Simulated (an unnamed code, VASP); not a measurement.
# BaTe in VASP and in the unnamed code

```
CELL_PARAMETERS angstrom
6.03299 0.00000 0.00000
-3.01649 5.22472 0.00000
0.00000 0.00000 7.07150
ATOMIC_POSITIONS crystal
Ba 0.33333 0.66667 0.25000
Ba 0.66667 0.33333 0.75000
Te 0.66667 0.33333 0.25000
Te 0.33333 0.66667 0.75000
```

Alike in both runs: task single point; functional PBE; k mesh 6 × 6 × 4; no spin polarisation.

|  | VASP | unnamed code |
| --- | --- | --- |
| version | VASP 6.6.1 | unnamed code |
| potentials or method | VASP PAW PBE potentials, release 64 (Ba_sv, Te) | plane waves, PAW |
| plane-wave cutoff (eV) | 520 | 420 |
| occupations | gaussian, width 0.01 eV | fixed |
| valence electrons in the cell | 32 | 52 |

|  | VASP | unnamed code | unnamed code less VASP |
| --- | --- | --- | --- |
| gap on the k mesh at the Fermi level (eV) | 1.94 | 2.01 | +0.069 |
| pressure (GPa) | -0.4 | -0.6 | -0.21 |
| traceless stress, the component that is largest in VASP (GPa) | -0.04 | -0.09 | -0.049 |

VASP's potentials hold 32 valence electrons a cell and the unnamed code's 52, so a difference there can come from the potentials and not from the codes.

Spin-orbit coupling is off throughout.

How long it took:

- unnamed code: 4.7 s of wall time on 2 threads of an Arm Neoverse V1, started by `dft run input.yaml --threads 2 --pin off --max-ram 2764MiB --backend cpu --events-out ev --progress --plain --runs-dir out`.

Each time is that of a single run on a shared host, so it is rough. A run may also have computed things that aren't shown. The unnamed code was a development build.
